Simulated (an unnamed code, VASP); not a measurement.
**W in VASP and in the unnamed code**

```
CELL_PARAMETERS angstrom
-1.54189 1.61512 1.61512
1.61512 -1.54189 1.61512
1.61512 1.61512 -1.54189
ATOMIC_POSITIONS crystal
W 0.00000 0.00000 0.00000
```

Change from the starting cell: equal engineering shear yz, xz and xy +0.0467, equal normal strain along x, y and z +0.0300.

Alike in both runs: task single point; functional LDA; k mesh 20 × 20 × 20; occupations gaussian, width 0.15 eV; no spin polarisation.

```csv
,VASP,unnamed code
version,VASP 6.6.1,unnamed code
potentials or method,"VASP PAW LDA potentials, release 64 (W_sv)","scalar-relativistic, plane waves, PAW"
plane-wave cutoff (eV),520,420
valence electrons in the cell,14,14
```

|  | VASP | unnamed code | unnamed code less VASP |
| --- | --- | --- | --- |
| gap on the k mesh at the Fermi level (eV) | none | none | - |
| pressure (GPa) | -22.3 | -23.6 | -1.26 |
| traceless stress, the component that is largest in VASP (GPa) | -4.33 | -4.26 | +0.075 |

The unnamed code warns that its potentials were made for another functional, while VASP's fit it. LDA's correlation is that of Perdew and Zunger in VASP and of Perdew and Wang (1992) in the unnamed code. A gap of «none» marks a metal or a gap that the smearing closes.

Neither program's run includes spin-orbit coupling.

Cost of the runs:

|  | VASP | unnamed code |
| --- | --- | --- |
| wall time | not given | 8.2 s |
| run on | 1 core | 1 thread |
| processor | AMD EPYC 9R45 (Zen 5) | Arm Neoverse V1 |
| launch command | `mpirun -np 1 vasp_std > vasp.out` | `dft run input.yaml --threads 1 --pin off --max-ram 2048MiB --backend cpu --events-out ev --progress --plain --runs-dir out` |

Each run was timed once on a host shared with other jobs, which can slow it. A run may also have computed things that aren't shown. The unnamed code was a development build. These times show the scale of the cost.
